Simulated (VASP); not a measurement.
A run of VASP 6.6.1:

Contents of INCAR:

```
PREC = Accurate
ENCUT = 520
EDIFF = 1E-7
ISMEAR = -1
SIGMA = 0.03
LREAL = F
LASPH = T
NELM = 100
ALGO = Normal
ISIF = 2
LWAVE = F
LCHARG = F
NBANDS = 19
```

File KPOINTS:

```
regular mesh
0
Gamma
  7 7 7
```

POSCAR

```
NaHF2
1.0
    1.6972920983      0.9799320498      4.5708320076
   -1.6972920983      0.9799320498      4.5708320076
    0.0000000000     -1.9598640997      4.5708320076
Na H F
1 1 2
Direct
    0.0000000000      0.0000000000      0.0000000000
    0.5082918820      0.5082918820      0.5082918820
    0.5746269380      0.5746269380      0.5746269380
    0.4170811800      0.4170811800      0.4170811800
```

Potentials or basis: VASP PAW LDA potentials, release 64 (Na_pv, H, F).

Launch:

```sh
$ cat potpaw_LDA.64/Na_pv/POTCAR potpaw_LDA.64/H/POTCAR potpaw_LDA.64/F/POTCAR > POTCAR
$ mpirun -np 1 vasp_std > vasp.out
```

Hardware: 1 thread of Intel(R) Xeon(R) Platinum 8488C (Sapphire Rapids) (shared host).

How long does it take, and how much memory?

Run time: 70 s on 1 thread of Intel(R) Xeon(R) Platinum 8488C (Sapphire Rapids) (shared host), peak memory 0.2 GiB. Counts: scf iterations 15, k points 44.
